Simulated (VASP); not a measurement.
EuSe2: single point with PBEsol

Crystal: EuSe2.

```
Eu Se
1.0
     2.42358    1.39925    3.95728
    -2.42358    1.39925    3.95728
     0.00000   -2.79851    3.95728
Eu Se
1 2
Direct
  0.00000 0.00000 0.00000
  0.24998 0.24998 0.24998
  0.75002 0.75002 0.75002
```

```
Program             : VASP 6.6.1
Task                : single point
Functional          : PBEsol
Potentials or basis : VASP PAW PBE potentials, release 64 (Eu, Se)
Cutoff              : 520 eV
k mesh              : 8 × 8 × 8
Occupations         : gaussian, width 0.05 eV
Spin                : collinear spin, ferromagnetic start
Starting moments    : [7.06, 0.0, 0.0] μB
```

The pressure is 0.0 GPa. The net moment is 6.27 μB per cell. The site moments are Eu +6.29; Se -0.09 μB. The valence electrons inside the program's atomic spheres are Eu 14.61; Se 3.81.

Levels at points of the mesh, in eV from the Fermi level:
Spin up:
```
           k point  band 15  band 16  band 17  band 18  band 19  band 20  band 21  band 22
(0.00, 0.00, 0.00)    -0.43    -0.25     0.73     0.73     0.73     2.79     2.79     4.58
(0.50, 0.00, 0.00)    -0.41    -0.39    -0.09    -0.09    -0.07     3.46     3.46     4.91
(0.50, 0.50, 0.00)    -0.32    -0.32    -0.23    -0.22     1.54     2.46     4.21     4.80
(0.50, 0.50, 0.50)    -0.41    -0.39    -0.09    -0.09    -0.07     3.46     3.46     4.91
```
Spin down:
```tsv
k point	band 8	band 9	band 10	band 11	band 12	band 13	band 14	band 15
(0.00, 0.00, 0.00)	-3.23	-3.23	0.16	0.16	0.16	3.32	3.32	4.13
(0.50, 0.00, 0.00)	-2.43	-1.93	-1.70	-1.20	-1.20	3.85	4.12	4.12
(0.50, 0.50, 0.00)	-2.59	-2.59	-0.15	-0.15	0.84	2.88	3.98	4.13
(0.50, 0.50, 0.50)	-2.43	-1.94	-1.70	-1.20	-1.20	3.85	4.12	4.12
```

Run time: 7.4 min on 1 thread of Intel(R) Xeon(R) Platinum 8259CL CPU @ 2.50GHz (Skylake/Cascade Lake), with other jobs on the host, peak memory 0.41 GiB.

Caveat: the PAW data sets were made with another functional, which shifts forces and pressure a little; spin-orbit coupling is left out, which moves the levels of the heavy elements; a cell with one magnetic atom can't hold antiferromagnetic order, which such compounds often take; without U or exact exchange the f levels are misplaced, which can close gaps and shift moments and volumes. With open d or f shells a metallic result of PBEsol can be an artefact of self-interaction; +U or a hybrid may open a gap.
